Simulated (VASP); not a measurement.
Runs of VASP 6.6.1 on La. The structure is that of space group Im-3m (No. 229), or close to it. The cells are those of the table. This isn't the form of La at room conditions, which is double hcp.

| task | cell | k mesh | cutoff (eV) | gap on the mesh (eV) | pressure (GPa) |
| --- | --- | --- | --- | --- | --- |
| single point | a = 3.729 Å, angles 109.5°, 1 atom | 11 × 11 × 11 | 520 | none | 0.0 |
| single point | a = 3.729 Å, angles 109.5°, 1 atom | 17 × 17 × 17 | 520 | none | 0.0 |
| single point | a = 3.873 Å, angles 109.5°, 1 atom | 12 × 12 × 12 | 520 | none | (a) |
| relaxation of cell and atoms | relaxed from a = 3.649 Å, angles 109.5°, 1 atom | 11 × 11 × 11 | 600 | none | 0.0 |
| single point | a = 3.826 Å, angles 109.5°, 1 atom | 12 × 12 × 12 | 520 | none | -1.7 |

Alike in all rows: level RPBE; potentials or basis VASP PAW PBE potentials, release 64 (La); no spin polarisation; smearing fermi-dirac 0.1 eV.

Q: Fill in the values left out.

A: (a) -2.3.

Caveats: the PAW data sets were made with another functional, which shifts forces and pressure a little; spin-orbit coupling is left out, which moves the levels of the heavy elements.

A k mesh can miss the band edges, and the runs leave out spin-orbit coupling on La.

A gap of «none» marks levels without a gap at the run's occupations.

Wall time of the runs: RPBE single point (4 runs), 57 s to 2.5 min each; RPBE cell relaxation, 2.3 min. They ran on one MPI rank of Intel Xeon Platinum 8259CL (Skylake/Cascade Lake). Launch command: `mpirun -np 1 vasp_std > vasp.out`. The times give a sense of scale, and aren't a controlled comparison. The hosts were shared, so the times are rough.
